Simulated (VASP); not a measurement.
Runs of VASP 6.6.1 on Ge. The structure is that of space group Fd-3m (No. 227), or close to it. The cells are those of the table. 

| cell | gap on the mesh (eV) | pressure (GPa) |
| --- | --- | --- |
| a = 3.941, b = 3.941, c = 4.000 Å, angles 59.5, 59.5, 61.0°, 2 atoms | 0.11 | 5.7 |
| a = 4.041, b = 4.041, c = 4.080 Å, angles 59.7, 59.7, 60.7°, 2 atoms | 0.11 | 0.5 |
| a = 3.981, b = 3.981, c = 3.960 Å, angles 60.2, 60.2, 59.7°, 2 atoms | (a) | (b) |
| a = 3.981, b = 3.981, c = 4.000 Å, angles 59.8, 59.8, 60.3°, 2 atoms | 0.08 | 4.0 |

Alike in all rows: task electric field gradients; level PBE; potentials or basis VASP PAW PBE potentials, release 64 (Ge_d); no spin polarisation; k mesh 10 × 10 × 10; cutoff (eV) 410; smearing fermi-dirac 0.05 eV.

Question: Fill in the values left out.

Answer: (a) 0.19; (b) 4.8.

Caveats: the cell stands under pressure (at least some runs).

A k mesh can miss the band edges, and the runs leave out spin-orbit coupling on Ge.

Time and hardware: 4 timed runs behind this (inputs of 2 atoms) took 70 to 74 s of wall time each, on one MPI rank of Intel Xeon 8259CL. Launch command: `mpirun -np 1 vasp_std > vasp.out`. The hosts were shared with other jobs.
